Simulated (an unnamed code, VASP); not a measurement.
## LaZrN2: VASP beside the unnamed code

```xyz
4
Lattice="4.3148 0.0000 0.0000 0.0000 4.3148 0.0000 0.0000 0.0000 3.5048" Properties=species:S:1:pos:R:3 pbc="T T T"
La    2.1574    2.1574    1.7524
Zr    0.0000    0.0000    0.0000
N     2.1574    0.0000    0.0000
N     0.0000    2.1574    0.0000
```

Alike in both runs: task single point; functional revPBE; k mesh 12 × 12 × 14; occupations gaussian, width 0.1 eV; no spin polarisation.

```csv
,VASP,unnamed code
version,VASP 6.6.1,unnamed code
potentials or method,"VASP PAW PBE potentials, release 64 (La, Zr_sv, N)","scalar-relativistic, plane waves, PAW"
plane-wave cutoff (eV),600,420
valence electrons in the cell,33,33
```

|  | VASP | unnamed code | unnamed code less VASP |
| --- | --- | --- | --- |
| gap on the k mesh at the Fermi level (eV) | none | none | - |
| pressure (GPa) | 2.0 | 2.1 | +0.10 |
| traceless stress, the component that is largest in VASP (GPa) | -0.42 | -0.31 | +0.110 |

VASP's potentials were made for PBE, not for revPBE. A gap of «none» marks a metal or a gap that the smearing closes.

Spin-orbit coupling is off throughout.

Time and hardware:

- unnamed code: 37 s of wall time on 1 thread of an Intel Xeon at 2.7 GHz, started by `dft run input.yaml --threads 1 --pin off --max-ram 2560MiB --backend cpu --events-out ev --progress --plain --runs-dir out`.

Each time is that of a single run on a shared host, so it is rough. A run may also have computed things that aren't shown. The unnamed code was a development build. These times show the scale of the cost.
